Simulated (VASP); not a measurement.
# Co (P6_3/mmc) in VASP: single point with PBE

Aim: the single point of Co with PBE.

All numbers are computed with VASP 6.6.1; they aren't measurements. Logs are shortened: lines on timing, memory, paths and dates and some standing lists are left out, and cuts for length are marked.

### Step 1. The cell of the first run

Symmetry: P6_3/mmc, No. 194, hexagonal system. Conventional cell: a = 2.500 Å, b = 2.500 Å, c = 4.057 Å, α = 90.00°, β = 90.00°, γ = 120.00°. Within 3.3 Å of Co (site symmetry -6m2) lie 12 Co at 2.49 to 2.50 Å.

### Step 2. Single point, PBE, non-collinear spin, typed start

The input, INCAR:

```
  PREC = Accurate
  ENCUT = 600
  EDIFF = 1E-6
  ISMEAR = 0
  SIGMA = 0.1
  LREAL = False
  LASPH = True
  NELM = 200
  ALGO = Normal
  ISIF = 2
  LWAVE = False
  LCHARG = True
  LNONCOLLINEAR = True
  MAGMOM = 0 0 1.8 0 0 1.8
  LORBIT = 11
  LMAXMIX = 4
  GGA = PE
  LVHAR = True
  NBANDS = 30
  GGA_COMPAT = False
```

The input, KPOINTS:

```
regular mesh
0
Gamma
  4 4 2
```

The input, POSCAR:

```
Co
1.0
    2.4997450613      0.0000000000      0.0000000000
   -1.2498725307      2.1648427258      0.0000000000
    0.0000000000      0.0000000000      4.0572248323
Co
2
Direct
    0.3333333330      0.6666666670      0.2500000000
    0.6666666670      0.3333333330      0.7500000000
```

Potentials or basis: VASP PAW PBE potentials, release 64 (Co).

The run is started by

```
$ cat potpaw_PBE.64/Co/POTCAR > POTCAR
$ mpirun -np 1 vasp_ncl > vasp.out
```

OUTCAR:

```text
PREC = Accurate
   ENCUT = 600
   EDIFF = 1E-6
   ISMEAR = 0
   LREAL = False
   LASPH = True
   NELM = 200
   ISIF = 2
   LNONCOLLINEAR = True
   LORBIT = 11
   GGA = PE

 ion  position               nearest neighbor table
   1  0.333  0.667  0.250-   2 2.49   2 2.49   2 2.49   2 2.49   2 2.49   2 2.49
   2  0.667  0.333  0.750-   1 2.49   1 2.49   1 2.49   1 2.49   1 2.49   1 2.49

  LATTYP: Found a hexagonal cell.
 ALAT       =     2.4997450613
 C/A-ratio  =     1.6230554448

  Lattice vectors:

 A1 = (   2.4997450613,   0.0000000000,   0.0000000000)
 A2 = (  -1.2498725307,   2.1648427258,   0.0000000000)
 A3 = (   0.0000000000,   0.0000000000,   4.0572248323)

Analysis of symmetry for initial positions (statically):
=====================================================================
 Subroutine PRICEL returns:
 Original cell was already a primitive cell.

 Routine SETGRP: Setting up the symmetry group for a
 hexagonal supercell.

 Subroutine GETGRP returns: Found 24 space group operations
 (whereof 12 operations were pure point group operations)
 out of a pool of 24 trial point group operations.

The static configuration has the point symmetry D_3d.
 The point group associated with its full space group is D_6h.

Analysis of symmetry for dynamics (positions and initial velocities):
=====================================================================
 Subroutine PRICEL returns:
 Original cell was already a primitive cell.

 Routine SETGRP: Setting up the symmetry group for a
 hexagonal supercell.

 Subroutine GETGRP returns: Found 24 space group operations
 (whereof 12 operations were pure point group operations)
 out of a pool of 24 trial point group operations.

The dynamic configuration has the point symmetry D_3d.
 The point group associated with its full space group is D_6h.

Analysis of structural, dynamic, and magnetic symmetry:
=====================================================================
 Subroutine PRICEL returns:
 Original cell was already a primitive cell.

 Routine SETGRP: Setting up the symmetry group for a
 hexagonal supercell.

 Subroutine GETGRP returns: Found 12 space group operations
 (whereof  6 operations were pure point group operations)
 out of a pool of 24 trial point group operations.

The overall configuration has the point symmetry S_6 .
 The point group associated with its full space group is C_6h.

 Subroutine INISYM returns: Found 12 space group operations
 (whereof  6 operations are pure point group operations),
 and found     1 'primitive' translations

----------------------------------------------------------------------------------------

                                     Primitive cell

  volume of cell :      21.9559

  direct lattice vectors                    reciprocal lattice vectors
     2.499745061  0.000000000  0.000000000     0.400040794  0.230963660  0.000000000
    -1.249872531  2.164842726  0.000000000     0.000000000  0.461927321  0.000000000
     0.000000000  0.000000000  4.057224832     0.000000000  0.000000000  0.246473893

  length of vectors
     2.499745061  2.499745061  4.057224832     0.461927321  0.461927321  0.246473893

  position of ions in fractional coordinates (direct lattice)
     0.333333333  0.666666667  0.250000000
     0.666666667  0.333333333  0.750000000

  ion indices of the primitive-cell ions
   primitive index   ion index
                 1           1
                 2           2

----------------------------------------------------------------------------------------

 KPOINTS: regular mesh

Automatic generation of k-mesh.
 Grid dimensions read from file:
 generate k-points for:    4    4    2

 Generating k-lattice:

  Cartesian coordinates                     Fractional coordinates (reciprocal lattice)
     0.100010199  0.057740915  0.000000000     0.250000000  0.000000000  0.000000000
     0.000000000  0.115481830  0.000000000     0.000000000  0.250000000  0.000000000
     0.000000000  0.000000000  0.123236947     0.000000000  0.000000000  0.500000000

  Length of vectors
     0.115481830  0.115481830  0.123236947

  Shift w.r.t. Gamma in fractional coordinates (k-lattice)
     0.000000000  0.000000000  0.000000000

 Subroutine IBZKPT returns following result:
 ===========================================

 Found      8 irreducible k-points:

 Following reciprocal coordinates:
            Coordinates               Weight
  0.000000  0.000000  0.000000      1.000000
  0.250000  0.000000  0.000000      6.000000
  0.500000  0.000000  0.000000      3.000000
  0.250000  0.250000  0.000000      6.000000
  0.000000  0.000000  0.500000      1.000000
  0.250000  0.000000  0.500000      6.000000
  0.500000  0.000000  0.500000      3.000000
  0.250000  0.250000  0.500000      6.000000
   k-points           NKPTS =      8   k-points in BZ     NKDIM =      8   number of bands    NBANDS=     30
   number of dos      NEDOS =    301   number of ions     NIONS =      2
   total plane-waves  NPLWV =  12800
   dimension x,y,z NGX =    20 NGY =   20 NGZ =   32
   dimension x,y,z NGXF=    40 NGYF=   40 NGZF=   64
   ions per type =               2
   NGX,Y,Z   is equivalent  to a cutoff of  13.30, 13.30, 13.11 a.u.
   NGXF,Y,Z  is equivalent  to a cutoff of  26.60, 26.60, 26.22 a.u.
 SYSTEM =  unknown system
   PREC   = accura    normal or accurate (medium, high low for compatibility)
   ISTART =      0    job   : 0-new  1-cont  2-samecut
   ICHARG =      2    charge: 1-file 2-atom 10-const
   ISPIN  =      1    spin polarized calculation?
   LNONCOLLINEAR =      T non collinear calculations
   LSORBIT =      F    spin-orbit coupling
   LASPH  =      T    aspherical Exc in radial PAW
   ENCUT  =  600.0 eV  44.10 Ry    6.64 a.u.   4.99  4.99  8.10*2*pi/ulx,y,z
   NELM   =    200;   NELMIN=  2; NELMDL= -5     # of ELM steps
   EDIFF  = 0.1E-05   stopping-criterion for ELM
   LREAL  =      F    real-space projection
   EDIFFG = 0.1E-04   stopping-criterion for IOM
   NSW    =      0    number of steps for IOM
   IBRION =     -1    ionic relax: 0-MD 1-quasi-New 2-CG
   NFREE  =      0    steps in history (QN), initial steepest desc. (CG)
   ISIF   =      2    stress and relaxation
   ISYM   =      2    0-nonsym 1-usesym 2-fastsym
   POTIM  = 0.5000    time-step for ionic-motion
   TEBEG  =    0.0;   TEEND  =   0.0 temperature during run
   PSTRESS=    0.0 pullay stress
   NELECT =      18.0000    total number of electrons
   NUPDOWN=      -1.0000    fix difference up-down
   EMIN   =  10.00;   EMAX   =-10.00  energy-range for DOS
   EFERMI =   0.00;   METHOD = LEGACY
   ISMEAR =     0;   SIGMA  =   0.10  broadening in eV -4-tet -1-fermi 0-gaus
   EFERMI_NEDOS =   21; number of points for ismear=-14 and -15
   IALGO  =     38    algorithm
   IMIX   =      4    mixing-type and parameters
     AMIX     =   0.40;   BMIX     =  1.00
     AMIX_MAG =   1.60;   BMIX_MAG =  1.00
  volume/ion in A,a.u.               =      10.98        74.08
  Fermi-wavevector in a.u.,A,eV,Ry     =   1.532199  2.895437 31.941513  2.347635
  Thomas-Fermi vector in A             =   2.639438
   LORBIT       =     11    0 simple, 1 ext, 2 COOP (PROOUT), +10 PAW based schemes
   GGA     = PE    functional components
   LHFCALC =     F    Hartree Fock is set to
   AEXX    =    0.0000 exact exchange contribution
   IVDW    =     0    specifies the selected vdW correction
   LEPSILON=     F    determine dielectric tensor
   LRPA    =     F    only Hartree local field effects (RPA)
 Gauss-broadening in eV      SIGMA  =   0.10
  energy-cutoff  :      600.00
  volume of cell :       21.96
 maximum number of plane-waves:      1482
 NGX is ok and might be reduce to    20

 number of electron      17.9999996 magnetization       0.0000000      0.0000000      3.3736480

 number of electron      17.9999996 magnetization      -0.0000000      0.0000000      3.3736388

 number of electron      17.9999996 magnetization      -0.0000000     -0.0000000      3.3736388

 Free energy of the ion-electron system (eV)
  ---------------------------------------------------
  ext. energy  EPLUGINS =         0.00000000
  ---------------------------------------------------
  free energy    TOTEN  =       -14.04124720 eV

  energy without entropy =      -14.03144254  energy(sigma->0) =      -14.03634487

 E-fermi :  10.1111     XC(G=0): -13.3266

 val. band max:       10.0248263039   @ k =   0.0000   0.0000   0.0000
 cond. band min:      10.1249211087   @ k =   0.5000   0.0000   0.5000
 fundamental gap:      0.1000948049
 Fermi energy:        10.1110846564

 k-point     1 :       0.0000    0.0000    0.0000
  band No.  band energies     occupation
      1       1.2300      1.00000
      2       1.2711      1.00000
      3       4.9986      1.00000
      4       6.0382      1.00000
      5       7.4738      1.00000
      6       7.5424      1.00000
[... 22 lines left out ...]
     29      34.4922      0.00000
     30      34.4922      0.00000

 k-point     2 :       0.2500    0.0000    0.0000
  band No.  band energies     occupation
      1       3.2299      1.00000
      2       3.3179      1.00000
      3       5.7930      1.00000
      4       6.6662      1.00000
      5       6.8778      1.00000
      6       7.0489      1.00000
[... 22 lines left out ...]
     29      27.9462      0.00000
     30      28.2468      0.00000

 k-point     3 :       0.5000    0.0000    0.0000
  band No.  band energies     occupation
      1       5.4024      1.00000
      2       5.4117      1.00000
      3       5.7422      1.00000
      4       6.3297      1.00000
      5       6.6522      1.00000
      6       6.9740      1.00000
[... 22 lines left out ...]
     29      22.7125      0.00000
     30      23.3013      0.00000

 k-point     4 :       0.2500    0.2500    0.0000
  band No.  band energies     occupation
      1       5.7461      1.00000
      2       5.9702      1.00000
      3       6.2560      1.00000
      4       6.3082      1.00000
      5       6.3108      1.00000
      6       7.2332      1.00000
[... 22 lines left out ...]
     29      20.3761      0.00000
     30      20.8702      0.00000

 k-point     5 :       0.0000    0.0000    0.5000
  band No.  band energies     occupation
      1       3.4453      1.00000
      2       3.4453      1.00000
      3       3.5572      1.00000
      4       3.5572      1.00000
      5       7.1825      1.00000
      6       7.1825      1.00000
[... 22 lines left out ...]
     29      32.4849      0.00000
     30      32.4849      0.00000

 k-point     6 :       0.2500    0.0000    0.5000
  band No.  band energies     occupation
      1       4.8661      1.00000
      2       4.8661      1.00000
      3       5.1770      1.00000
      4       5.1770      1.00000
      5       6.6832      1.00000
      6       6.6832      1.00000
[... 22 lines left out ...]
     29      26.6464      0.00000
     30      26.6464      0.00000

 k-point     7 :       0.5000    0.0000    0.5000
  band No.  band energies     occupation
      1       5.1992      1.00000
      2       5.1992      1.00000
      3       6.2437      1.00000
      4       6.2437      1.00000
      5       6.3936      1.00000
      6       6.3936      1.00000
[... 22 lines left out ...]
     29      28.3103      0.00000
     30      28.3103      0.00000

 k-point     8 :       0.2500    0.2500    0.5000
  band No.  band energies     occupation
      1       5.8029      1.00000
      2       5.8029      1.00000
      3       6.7976      1.00000
      4       6.7976      1.00000
      5       6.8191      1.00000
      6       6.8191      1.00000
[... 22 lines left out ...]
     29      21.4984      0.00000
     30      21.4984      0.00000

------------------------ aborting loop because EDIFF is reached ----------------------------------------

  FORCE on cell =-STRESS in cart. coord.  units (eV):
  Direction    XX          YY          ZZ          XY          YZ          ZX
  --------------------------------------------------------------------------------------
  -------------------------------------------------------------------------------------
  Total       -0.3663884     -0.3663884      0.1416494      0.0000002      0.0000000      0.0000000
  in kB      -26.7362930    -26.7362930     10.3365181      0.0000124      0.0000000      0.0000000
  external PRESSURE =     -14.3786893 kB  Pullay stress =       0.0000000 kB

 VOLUME and BASIS-vectors are now :
 -----------------------------------------------------------------------------
  energy-cutoff  :      600.00
  volume of cell :       21.96
      direct lattice vectors                 reciprocal lattice vectors
     2.499745061  0.000000000  0.000000000     0.400040794  0.230963660  0.000000000
    -1.249872531  2.164842726  0.000000000     0.000000000  0.461927321  0.000000000
     0.000000000  0.000000000  4.057224832     0.000000000  0.000000000  0.246473893

 POSITION                                       TOTAL-FORCE (eV/Angst)
 -----------------------------------------------------------------------------------
     -0.00000      1.44323      1.01431        -0.000000     -0.000000      0.000000
      1.24987      0.72161      3.04292         0.000000      0.000000     -0.000000
 -----------------------------------------------------------------------------------
    total drift:                               -0.000000      0.000000     -0.000000

  FREE ENERGIE OF THE ION-ELECTRON SYSTEM (eV)
  ---------------------------------------------------
  free  energy   TOTEN  =       -14.0412471961 eV

  energy  without entropy=      -14.0314425412  energy(sigma->0) =      -14.03634487

 total charge

# of ion       s       p       d       tot
------------------------------------------
    1        0.488   0.496   7.271   8.255
    2        0.488   0.496   7.271   8.255
--------------------------------------------------
tot          0.975   0.992  14.543  16.510

 magnetization (x)

# of ion       s       p       d       tot
------------------------------------------
    1       -0.000   0.000   0.000   0.000
    2        0.000   0.000   0.000   0.000
--------------------------------------------------
tot         -0.000   0.000   0.000   0.000

 magnetization (y)

# of ion       s       p       d       tot
------------------------------------------
    1       -0.000   0.000   0.000  -0.000
    2       -0.000   0.000   0.000  -0.000
--------------------------------------------------
tot         -0.000   0.000   0.000  -0.000

 magnetization (z)

# of ion       s       p       d       tot
------------------------------------------
    1       -0.011  -0.036   1.747   1.699
    2       -0.011  -0.036   1.747   1.699
--------------------------------------------------
tot         -0.022  -0.072   3.493   3.399
```

Run time: 57 s. Hardware: 1 thread of Intel Xeon 8481C, shared host; peak memory 0.2 GiB.

What came out:

| Item | Value |
| --- | --- |
| Free energy | -14.0412 eV |
| Pressure | -1.4 GPa |
| Band gap on the k mesh | zero (bands 18 and 19 overlap by 2.17 eV) |
| Net moment | 3.37 μB per cell |
| Valence electrons inside the program's atomic spheres | Co 8.26 |

Levels at points of the mesh, in eV from the Fermi level:
```
           k point  band 16  band 17  band 18  band 19  band 20  band 21
(0.00, 0.00, 0.00)    -0.78    -0.54    -0.54    -0.14    -0.14    -0.09
(0.50, 0.00, 0.00)    -0.56    -0.50     1.22     1.25     1.35     1.38
(0.00, 0.00, 0.50)    -1.10    -0.95    -0.95    -0.95    -0.95     0.76
(0.50, 0.00, 0.50)     0.01     0.34     0.34     1.32     1.32     1.56
```

Moments on the atoms (μB; x, y, z):
```
Co  0.00 0.00 1.70
Co  0.00 0.00 1.70
```

Caveat: the k points lie up to 0.77 Å⁻¹ apart, too coarse for converged energies and pressures of a metal.

The gap in the log of VASP goes by the Fermi energy; the results here count the filled bands.